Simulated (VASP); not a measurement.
# Pt in VASP: single point with PBE

Aim: the single point of Pt with PBE.

All numbers are computed with VASP 6.6.1; they aren't measurements. Logs are shortened: lines on timing, memory, paths and dates and some standing lists are left out, and cuts for length are marked.

## Step 1: The cell of the first run

The cell holds a slab with vacuum, 9 atoms: a = 2.775 Å, b = 2.775 Å, c = 33.124 Å, α = 90.00°, β = 90.00°, γ = 60.00°.

## Step 2: Single point, PBE

File INCAR:

```
SYSTEM = Pt
PREC = Accurate
ENCUT = 520
EDIFF = 1E-7
ISMEAR = 0
SIGMA = 0.1
LREAL = .FALSE.
LASPH = .TRUE.
NELM = 100
ALGO = Normal
ISIF = 2
LWAVE = .FALSE.
LCHARG = .TRUE.
LDIPOL = .TRUE.
IDIPOL = 3
DIPOL = 0.5 0.5 0.500
GGA = PE
LELF = .TRUE.
LVHAR = .TRUE.
LVACPOTAV = .TRUE.
NBANDS = 55
```

File KPOINTS:

```
regular mesh
0
G
  16 16 1
  0 0 0
```

File POSCAR:

```
Pt
1.0
    2.7746870094      0.0000000000      0.0000000000
    1.3873435047      2.4029494377      0.0000000000
    0.0000000000      0.0000000000     33.1241796504
Pt
9
Direct
    0.0000000000      0.0000000000      0.2191004332
    0.3333333333      0.3333333333      0.2899365571
    0.6666666667      0.6666666667      0.3599172095
    0.0000000000      0.0000000000      0.4298445555
    0.3333333333      0.3333333333      0.5000000767
    0.6666666667      0.6666666667      0.5701556448
    0.0000000000      0.0000000000      0.6400828483
    0.3333333333      0.3333333333      0.7100633700
    0.6666666667      0.6666666667      0.7808993048
```

Potentials or basis: VASP PAW PBE potentials, release 64 (Pt).

On the command line:

```
cat potpaw_PBE.64/Pt/POTCAR > POTCAR
mpirun -np 1 vasp_std > vasp.out
```

OUTCAR:

```text
SYSTEM = Pt
   PREC = Accurate
   ENCUT = 520
   EDIFF = 1E-7
   ISMEAR = 0
   LREAL = .FALSE.
   LASPH = .TRUE.
   NELM = 100
   ISIF = 2
   GGA = PE

 ion  position               nearest neighbor table
   1  0.000  0.000  0.219-   2 2.84   2 2.84   2 2.84
   2  0.333  0.333  0.290-   3 2.82   3 2.82   3 2.82   1 2.84   1 2.84   1 2.84
   3  0.667  0.667  0.360-   4 2.82   4 2.82   4 2.82   2 2.82   2 2.82   2 2.82
   4  0.000  0.000  0.430-   3 2.82   3 2.82   3 2.82   5 2.82   5 2.82   5 2.82
   5  0.333  0.333  0.500-   4 2.82   4 2.82   4 2.82   6 2.82   6 2.82   6 2.82
   6  0.667  0.667  0.570-   7 2.82   7 2.82   7 2.82   5 2.82   5 2.82   5 2.82
   7  0.000  0.000  0.640-   6 2.82   6 2.82   6 2.82   8 2.82   8 2.82   8 2.82
   8  0.333  0.333  0.710-   7 2.82   7 2.82   7 2.82   9 2.84   9 2.84   9 2.84
   9  0.667  0.667  0.781-   8 2.84   8 2.84   8 2.84

  LATTYP: Found a hexagonal cell.
 ALAT       =     2.7746870094
 C/A-ratio  =    11.9379877940

  Lattice vectors:

 A1 = (  -1.3873435047,  -2.4029494377,   0.0000000000)
 A2 = (   2.7746870094,   0.0000000000,   0.0000000000)
 A3 = (   0.0000000000,   0.0000000000,  33.1241796504)

Analysis of symmetry for initial positions (statically):
=====================================================================
 Subroutine PRICEL returns:
 Original cell was already a primitive cell.

 Routine SETGRP: Setting up the symmetry group for a
 hexagonal supercell.

 Subroutine GETGRP returns: Found 12 space group operations
 (whereof  6 operations were pure point group operations)
 out of a pool of 24 trial point group operations.

The static configuration has the point symmetry C_3v.
 The point group associated with its full space group is D_3d.

Analysis of symmetry for dynamics (positions and initial velocities):
=====================================================================
 Subroutine PRICEL returns:
 Original cell was already a primitive cell.

 Routine SETGRP: Setting up the symmetry group for a
 hexagonal supercell.

 Subroutine GETGRP returns: Found 12 space group operations
 (whereof  6 operations were pure point group operations)
 out of a pool of 24 trial point group operations.

The dynamic configuration has the point symmetry C_3v.
 The point group associated with its full space group is D_3d.

 Subroutine INISYM returns: Found 12 space group operations
 (whereof  6 operations are pure point group operations),
 and found     1 'primitive' translations

----------------------------------------------------------------------------------------

                                     Primitive cell

  volume of cell :     220.8532

  direct lattice vectors                    reciprocal lattice vectors
     2.774687009  0.000000000  0.000000000     0.360401010 -0.208077620  0.000000000
     1.387343505  2.402949438  0.000000000     0.000000000  0.416155240  0.000000000
     0.000000000  0.000000000 33.124179650     0.000000000  0.000000000  0.030189427

  length of vectors
     2.774687009  2.774687009 33.124179650     0.416155240  0.416155240  0.030189427

  position of ions in fractional coordinates (direct lattice)
     0.000000000  0.000000000  0.219100433
     0.333333333  0.333333333  0.289936557
     0.666666667  0.666666667  0.359917209
     0.000000000  0.000000000  0.429844555
     0.333333333  0.333333333  0.500000077
     0.666666667  0.666666667  0.570155645
     0.000000000  0.000000000  0.640082848
     0.333333333  0.333333333  0.710063370
     0.666666667  0.666666667  0.780899305

  ion indices of the primitive-cell ions
   primitive index   ion index
                 1           1
                 2           2
                 3           3
                 4           4
                 5           5
                 6           6
                 7           7
                 8           8
                 9           9

----------------------------------------------------------------------------------------

 KPOINTS: regular mesh

Automatic generation of k-mesh.
 Grid dimensions read from file:
 generate k-points for:   16   16    1

 Generating k-lattice:

  Cartesian coordinates                     Fractional coordinates (reciprocal lattice)
     0.022525063 -0.013004851  0.000000000     0.062500000 -0.000000000  0.000000000
     0.000000000  0.026009703  0.000000000     0.000000000  0.062500000  0.000000000
     0.000000000  0.000000000  0.030189427     0.000000000  0.000000000  1.000000000

  Length of vectors
     0.026009703  0.026009703  0.030189427

  Shift w.r.t. Gamma in fractional coordinates (k-lattice)
     0.000000000  0.000000000  0.000000000

 Subroutine IBZKPT returns following result:
 ===========================================

 Found     30 irreducible k-points:

 Following reciprocal coordinates:
            Coordinates               Weight
  0.000000  0.000000  0.000000      1.000000
  0.062500  0.000000  0.000000      6.000000
  0.125000  0.000000  0.000000      6.000000
  0.187500  0.000000  0.000000      6.000000
  0.250000  0.000000  0.000000      6.000000
  0.312500  0.000000  0.000000      6.000000
[... 16 lines left out ...]
  0.375000  0.187500  0.000000      6.000000
  0.437500  0.187500  0.000000     12.000000
 [... further k-points ...]
   k-points           NKPTS =     30   k-points in BZ     NKDIM =     30   number of bands    NBANDS=     55
   number of dos      NEDOS =    301   number of ions     NIONS =      9
   total plane-waves  NPLWV = 144000
   dimension x,y,z NGX =    24 NGY =   24 NGZ =  250
   dimension x,y,z NGXF=    48 NGYF=   48 NGZF=  500
   ions per type =               9
   NGX,Y,Z   is equivalent  to a cutoff of  14.38, 14.38, 12.55 a.u.
   NGXF,Y,Z  is equivalent  to a cutoff of  28.76, 28.76, 25.09 a.u.
 SYSTEM =  Pt
   PREC   = accura    normal or accurate (medium, high low for compatibility)
   ISTART =      0    job   : 0-new  1-cont  2-samecut
   ICHARG =      2    charge: 1-file 2-atom 10-const
   ISPIN  =      1    spin polarized calculation?
   LNONCOLLINEAR =      F non collinear calculations
   LSORBIT =      F    spin-orbit coupling
   LASPH  =      T    aspherical Exc in radial PAW
   ENCUT  =  520.0 eV  38.22 Ry    6.18 a.u.   5.16  5.16 61.59*2*pi/ulx,y,z
   NELM   =    100;   NELMIN=  2; NELMDL= -5     # of ELM steps
   EDIFF  = 0.1E-06   stopping-criterion for ELM
   LREAL  =      F    real-space projection
   EDIFFG = 0.1E-05   stopping-criterion for IOM
   NSW    =      0    number of steps for IOM
   IBRION =     -1    ionic relax: 0-MD 1-quasi-New 2-CG
   NFREE  =      0    steps in history (QN), initial steepest desc. (CG)
   ISIF   =      2    stress and relaxation
   ISYM   =      2    0-nonsym 1-usesym 2-fastsym
   POTIM  = 0.5000    time-step for ionic-motion
   TEBEG  =    0.0;   TEEND  =   0.0 temperature during run
   PSTRESS=    0.0 pullay stress
   NELECT =      90.0000    total number of electrons
   NUPDOWN=      -1.0000    fix difference up-down
   EMIN   =  10.00;   EMAX   =-10.00  energy-range for DOS
   EFERMI =   0.00;   METHOD = LEGACY
   ISMEAR =     0;   SIGMA  =   0.10  broadening in eV -4-tet -1-fermi 0-gaus
   EFERMI_NEDOS =   21; number of points for ismear=-14 and -15
   IALGO  =     38    algorithm
   IMIX   =      4    mixing-type and parameters
     AMIX     =   0.40;   BMIX     =  1.00
     AMIX_MAG =   1.60;   BMIX_MAG =  1.00
  volume/ion in A,a.u.               =      24.54       165.60
  Fermi-wavevector in a.u.,A,eV,Ry     =   1.213727  2.293612 20.043200  1.473134
  Thomas-Fermi vector in A             =   2.349170
   LORBIT       =      0    0 simple, 1 ext, 2 COOP (PROOUT), +10 PAW based schemes
   GGA     = PE    functional components
   LHFCALC =     F    Hartree Fock is set to
   AEXX    =    0.0000 exact exchange contribution
   IVDW    =     0    specifies the selected vdW correction
   LEPSILON=     F    determine dielectric tensor
   LRPA    =     F    only Hartree local field effects (RPA)
 non-spin polarized calculation
 Gauss-broadening in eV      SIGMA  =   0.10
  energy-cutoff  :      520.00
  volume of cell :      220.85
 maximum number of plane-waves:      5989
 NGX is ok and might be reduce to    24

 dipolmoment           0.000000      0.000000      0.000000 electrons x Angstroem

 number of electron      90.0000012 magnetization

 dipolmoment           0.000000      0.000000     -0.000000 electrons x Angstroem

 Free energy of the ion-electron system (eV)
  ---------------------------------------------------
  ext. energy  EPLUGINS =         0.00000000
  ---------------------------------------------------
  free energy    TOTEN  =       -53.70879165 eV

  energy without entropy =      -53.60851132  energy(sigma->0) =      -53.65865148

 E-fermi :   4.6496     XC(G=0):  -8.9469

 val. band max:        4.6473228294   @ k =   0.4375   0.0000   0.0000
 cond. band min:       4.6539505121   @ k =   0.3750   0.1250   0.0000
 fundamental gap:      0.0066276827
 Fermi energy:         4.6496394706

 k-point     1 :       0.0000    0.0000    0.0000
  band No.  band energies     occupation
      1      -5.1560      2.00000
      2      -4.8169      2.00000
      3      -4.2901      2.00000
      4      -3.6917      2.00000
      5      -3.1170      2.00000
      6      -2.6982      2.00000
[... 47 lines left out ...]
     54       4.7849      0.05575
     55       4.9291      0.00008

 k-point     2 :       0.0625    0.0000    0.0000
  band No.  band energies     occupation
      1      -5.0171      2.00000
      2      -4.6799      2.00000
      3      -4.1551      2.00000
      4      -3.5570      2.00000
      5      -2.9803      2.00000
      6      -2.5616      2.00000
[... 47 lines left out ...]
     54       5.5678      0.00000
     55       5.8107      0.00000
[... 1216 lines left out ...]
     54       9.1885      0.00000
     55      11.0206      0.00000

 k-point    24 :       0.4375    0.1875    0.0000
  band No.  band energies     occupation
      1      -1.6276      2.00000
      2      -1.4694      2.00000
      3      -1.3890      2.00000
      4      -1.2852      2.00000
      5      -1.1019      2.00000
      6      -0.8887      2.00000
[... 47 lines left out ...]
     54      10.0276      0.00000
     55      11.9645      0.00000

 [... further k-points ...]

------------------------ aborting loop because EDIFF is reached ----------------------------------------

  FORCE on cell =-STRESS in cart. coord.  units (eV):
  Direction    XX          YY          ZZ          XY          YZ          ZX
  --------------------------------------------------------------------------------------
  -------------------------------------------------------------------------------------
  Total       -1.3233553     -1.3233553     -0.4945446      0.0000000      0.0000000      0.0000000
  in kB       -9.6002660     -9.6002660     -3.5876681      0.0000000      0.0000000      0.0000000
  external PRESSURE =      -7.5960667 kB  Pullay stress =       0.0000000 kB

 VOLUME and BASIS-vectors are now :
 -----------------------------------------------------------------------------
  energy-cutoff  :      520.00
  volume of cell :      220.85
      direct lattice vectors                 reciprocal lattice vectors
     2.774687009  0.000000000  0.000000000     0.360401010 -0.208077620  0.000000000
     1.387343505  2.402949438  0.000000000     0.000000000  0.416155240  0.000000000
     0.000000000  0.000000000 33.124179650     0.000000000  0.000000000  0.030189427

 POSITION                                       TOTAL-FORCE (eV/Angst)
 -----------------------------------------------------------------------------------
      0.00000      0.00000      7.25752        -0.000000      0.000000      0.021581
      1.38734      0.80098      9.60391        -0.000000      0.000000     -0.002911
      2.77469      1.60197     11.92196         0.000000     -0.000000      0.006486
      0.00000      0.00000     14.23825         0.000000      0.000000     -0.008009
      1.38734      0.80098     16.56209         0.000000     -0.000000      0.000000
      2.77469      1.60197     18.88594        -0.000000     -0.000000      0.008009
      0.00000      0.00000     21.20222        -0.000000      0.000000     -0.006486
      1.38734      0.80098     23.52027         0.000000     -0.000000      0.002911
      2.77469      1.60197     25.86665         0.000000      0.000000     -0.021581
 -----------------------------------------------------------------------------------
    total drift:                               -0.000000     -0.000000     -0.000188

  FREE ENERGIE OF THE ION-ELECTRON SYSTEM (eV)
  ---------------------------------------------------
  free  energy   TOTEN  =       -53.7087916491 eV

  energy  without entropy=      -53.6085113161  energy(sigma->0) =      -53.65865148

 vacuum level on the upper side and lower side of the slab        10.351        10.351
```

Wall time 14 min (1 thread of Intel Xeon Platinum 8259CL at 2.50GHz (Skylake/Cascade Lake), shared host); peak memory 0.53 GiB.

Results:

| Property | Result |
| --- | --- |
| Free energy | -53.7088 eV |
| Largest force | 0.022 eV/Å |
| Band gap on the k mesh | zero (bands 45 and 46 overlap by 1.57 eV) |

Forces on the atoms (eV/Å):
```
Pt   0.000  0.000  0.022
Pt   0.000  0.000 -0.003
Pt   0.000  0.000  0.006
Pt   0.000  0.000 -0.008
Pt   0.000  0.000  0.000
Pt   0.000  0.000  0.008
Pt   0.000  0.000 -0.006
Pt   0.000  0.000  0.003
Pt   0.000  0.000 -0.022
```

Caveat: spin-orbit coupling is left out, which moves the levels of the heavy elements.
